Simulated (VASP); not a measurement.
A run of VASP 6.6.1 is set up as follows.

File INCAR:

```
SYSTEM = ZnO
PREC = Accurate
ENCUT = 600
EDIFF = 1E-8
ISMEAR = 0
SIGMA = 0.01
LREAL = .False.
LASPH = .True.
NELM = 100
ALGO = Normal
ISIF = 3
LWAVE = .False.
LCHARG = .False.
GGA = CA
NBANDS = 26
IBRION = 6
NFREE = 2
POTIM = 0.015
NSW = 1
```

The input KPOINTS:

```
Automatic mesh
0
Gamma
  9 9 6
  0 0 0
```

The input POSCAR:

```
ZnO
1.0
    3.2494000017      0.0000000000      0.0000000000
   -1.6247000008      2.8140629485      0.0000000000
    0.0000000000      0.0000000000      5.2038000000
Zn O
2 2
Direct
    0.3333333333      0.6666666667      0.0011135720
    0.6666666667      0.3333333333      0.5011135720
    0.3333333333      0.6666666667      0.3818864280
    0.6666666667      0.3333333333      0.8818864280
```

Potentials or basis: VASP PAW LDA potentials, release 64 (Zn, O).

The run is started by

```bash
$ cat potpaw_LDA.64/Zn/POTCAR potpaw_LDA.64/O/POTCAR > POTCAR
$ mpirun -np 1 vasp_std > vasp.out
```

Estimate the Voigt bulk modulus.

133 GPa.

Estimate the highest phonon frequency at Γ, LO-TO splitting left out.

523 cm⁻¹.

Elastic tensor in Voigt notation (GPa, in the Cartesian axes of the cell as first typed):
```
199 108  92   0   0   0
108 199  92   0   0   0
 92  92 210   0   0   0
  0   0   0  42   0   0
  0   0   0   0  42   0
  0   0   0   0   0  46
```

Note on the elastic constants: the pressures along x, y and z are −6.6, −6.6 and −5.4 GPa, from the first "in kB" line of OUTCAR. With IBRION = 6, VASP's tables follow a convention in which the nine constants of the upper-left block (C11, C12, …, C33) lack the cell's pressure, while stability, moduli and sound speeds follow from the slopes of stress against strain, which include it. So each of those nine had the mean of the pressures along its two axes added, and the others, such as C44, are unchanged. For a stress that isn't hydrostatic this is approximate, and the constants may still be off by about 1.1 GPa. That makes C11 199 GPa in place of 206, and the Voigt bulk modulus 133 GPa in place of 139.

Caveat: the cell is under stress, which shifts elastic constants.

The LDA elastic-constant run behind this (4 atoms in its input) took 21 min of wall time on one MPI rank of Intel Xeon 6975P-C (Granite Rapids). The host was shared with other jobs.
